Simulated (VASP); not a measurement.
The system is Hf4H3.

```
Hf H
1.0
     4.72904    0.00000    0.00000
    -2.36452    4.09547    0.00000
     0.00000    0.00000    6.38994
Hf H
4 3
Direct
  0.50000 0.00000 0.00000
  0.00000 0.50000 0.00000
  0.50000 0.50000 0.00000
  0.00000 0.00000 0.50000
  0.00000 0.00000 0.79076
  0.00000 0.00000 0.20924
  0.00000 0.00000 0.00000
```

The cell was generated, and may not be a known phase.

* Program: VASP 6.6.1
* Task: relaxation of cell and atoms
* Functional: PBE
* Potentials or basis: VASP PAW PBE potentials, release 64 (Hf_pv, H)
* Cutoff: 500 eV
* k mesh: 4 × 4 × 3
* Occupations: gaussian, width 0.2 eV
* Spin: no spin polarisation

At the start: pressure 19.9 GPa; volume 17.68 Å³/atom.

Task: How do energy, volume and symmetry change on relaxing?

Result: Over 12 steps the energy falls by 681.2 meV/atom and the volume is 19.63 Å³/atom (+11.0 %); space group P6/mmm (No. 191, to 0.1 Å) before and after.

Step by step:
```
step  energy change (eV)  largest force (eV/Å)  pressure (GPa)  volume (Å³)
   1              0.0000                0.6269           19.93       123.76
   2             -3.0781                1.6195           -4.52       165.31
   3             -3.0908                1.4879           -2.85       158.04
   4             -3.0997                1.5329           -3.45       160.34
   5             -3.8148                2.1193           -3.21       152.86
   6             -4.0562                3.1699            4.32       129.25
   7             -4.4703                2.2705           -1.88       144.03
   8             -4.7143                0.7966            0.37       136.73
   9             -4.7188                1.0238            0.08       137.47
  10             -4.6378                2.2856            0.43       136.49
  11             -4.7550                0.1503            0.11       137.12
  12             -4.7683                0.0051           -0.04       137.39
```

Final structure:
```xyz
7
Lattice="5.5172 0.0000 0.0000 -2.7586 4.7780 0.0000 0.0000 0.0000 5.2119" Properties=species:S:1:pos:R:3 pbc="T T T"
Hf    2.7586    0.0000    0.0000
Hf    4.1379    2.3890    0.0000
Hf    1.3793    2.3890    0.0000
Hf    5.5172    0.0000    2.6060
H     2.7586    4.7780    4.3393
H     0.0000    0.0000    0.8726
H     5.5172    0.0000    0.0000
```

Caveat: the k points lie up to 0.40 Å⁻¹ apart in the final cell, too coarse for converged energies and pressures of a metal; a cell axis changed by over 15 % at a fixed basis, so the end point is rough; an odd number of electrons without spin polarisation forces a metal; a magnetic or distorted state may lie lower.

The PBE cell relaxation behind this (7 atoms in its input) took 7.7 min (wall time) on one MPI rank of Intel Xeon (Emerald Rapids). The command was `mpirun -np 1 vasp_std > vasp.out`. The host was shared with other jobs, which can slow a run.
